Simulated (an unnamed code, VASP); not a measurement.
GaN in VASP and in the unnamed code

File INCAR:

```
SYSTEM = GaN
  PREC = Accurate
  ENCUT = 1330
  EDIFF = 1E-6
  ISMEAR = 0
  SIGMA = 0.01
  LREAL = .False.
  LASPH = .True.
  NELM = 120
  ALGO = Normal
  ISIF = 2
  LWAVE = .False.
  LCHARG = .False.
  GGA = CA
  NBANDS = 16
  GGA_COMPAT = .False.
```

Contents of KPOINTS:

```
Automatic mesh
0
Gamma
  14 14 14
  0 0 0
```

The input POSCAR:

```
GaN
1.0
    0.0000000000      2.1352350000      2.1352350000
    2.1352350000      0.0000000000      2.1352350000
    2.1352350000      2.1352350000      0.0000000000
Ga N
1 1
Direct
    0.0000000000      0.0000000000      0.0000000000
    0.5000000000      0.5000000000      0.5000000000
```

Input for the unnamed code:

```yaml
crystal:
  lattice:
    - [0.0, 2.135235, 2.135235]
    - [2.135235, 0.0, 2.135235]
    - [2.135235, 2.135235, 0.0]
  atoms:
    - { symbol: Ga, position: [0.0, 0.0, 0.0] }
    - { symbol: "N", position: [0.5, 0.5, 0.5] }
basis:
  ecutwfc: 420
kpoints:
  mp_grid: { grid: [14, 14, 14] }
hamiltonian:
  xc: lda
scf:
  occupations: { method: gaussian, width: 0.01 }
output:
  forces: true
  stress: true
  eigenvalues: true
  write_density: true
  write_potential: true
  elf: true
  volumetric_format: npy
```

Alike in both runs: task single point; functional LDA; k mesh 14 × 14 × 14; occupations gaussian, width 0.01 eV; no spin polarisation.

|  | VASP | unnamed code |
| --- | --- | --- |
| version | VASP 6.6.1 | unnamed code |
| potentials or method | VASP PAW LDA potentials, release 64 (Ga_d, N_h) | scalar-relativistic, plane waves, PAW |
| plane-wave cutoff (eV) | 1330 | 420 |
| valence electrons in the cell | 18 | 18 |

The unnamed code gave:

| Item | Value |
| --- | --- |
| gap on the k mesh at the Fermi level (eV) | 0.20 |
| least direct gap on the mesh (eV) | 2.42 |
| pressure (GPa) | -13.7 |

Q: Estimate VASP's values.

A: gap on the k mesh at the Fermi level (eV): 0.22; least direct gap on the mesh (eV): 2.45; pressure (GPa): -12.7.

LDA's correlation is that of Perdew and Zunger in VASP and of Perdew and Wang (1992) in the unnamed code.

How long it took:

- unnamed code: 1.1 s of wall time on 2 threads of an Intel Xeon Platinum 8488C (Sapphire Rapids), started by `dft run input.yaml --threads 2 --pin off --max-ram 6144MiB --backend cpu --events-out ev --progress --plain --runs-dir out`.

Each run was timed once on a shared host, so it is rough. A run may also have computed things that aren't shown. The unnamed code was a development build.
